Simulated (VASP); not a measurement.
Here is a VASP 6.6.1 calculation.

The input INCAR:

```
  ALGO = Normal
  EDIFF = 1E-7
  EDIFFG = -0.04
  ENCUT = 600
  GGA = PE
  GGA_COMPAT = False
  IBRION = 2
  ISIF = 3
  ISMEAR = 0
  ISPIN = 2
  LASPH = True
  LCHARG = False
  LMAXMIX = 4
  LORBIT = 11
  LREAL = False
  LWAVE = False
  MAGMOM = 4 0 0 0
  NELM = 200
  NELMIN = 4
  NSW = 90
  PREC = Accurate
  SIGMA = 0.1
```

KPOINTS

```
k-points
0
Gamma
  6 6 4
```

The input POSCAR:

```
MnNbN2
1.0
    2.9347903700      0.0000000000      0.0000000000
    0.0000000000      2.9347903700      0.0000000000
    0.0000000000      0.0000000000      5.9990266600
Mn Nb N
1 1 2
Direct
    0.0000000000      0.0000000000      0.0000000000
    0.0000000000      0.0000000000      0.5000000000
    0.5000000000      0.5000000000      0.2645822500
    0.5000000000      0.5000000000      0.7354177500
```

Potentials or basis: VASP PAW PBE potentials, release 64 (Mn_pv, Nb_sv, N).

Run with:

```bash
$ cat potpaw_PBE.64/Mn_pv/POTCAR potpaw_PBE.64/Nb_sv/POTCAR potpaw_PBE.64/N/POTCAR > POTCAR
$ mpirun -np 1 vasp_std > vasp.out
```

Question: Predict the relaxed volume.

Answer: 9.85 Å³/atom.

Question: Predict the space group after relaxing (to 0.1 Å).

Answer: P4/mmm (No. 123).

Question: What does it give for the net moment?

Answer: 3.22 μB per cell.

Step by step:
```csv
step,energy change (eV),largest force (eV/Å),pressure (GPa),volume (Å³)
1,0.0000,1.4275,-33.49,51.67
2,-0.8671,2.6363,49.62,33.98
3,-1.6479,0.0793,-0.96,39.87
4,-1.6487,0.1404,0.31,39.65
5,-1.6563,0.1966,0.18,39.57
6,-1.6613,0.1751,0.18,39.61
7,-1.6630,0.0565,-0.62,39.66
8,-1.6631,0.0186,-0.88,39.67
9,-1.6637,0.0065,0.20,39.42
```

Caveat: the volume moved by over 15 % at a fixed basis, so the end points are rough; a cell with one magnetic atom can't hold antiferromagnetic order, which such compounds often take.

Run time: the PBE cell relaxation behind this (4 atoms in its input) took 14 min of wall time on one MPI rank of Intel Xeon 8259CL. The host was shared with other jobs.
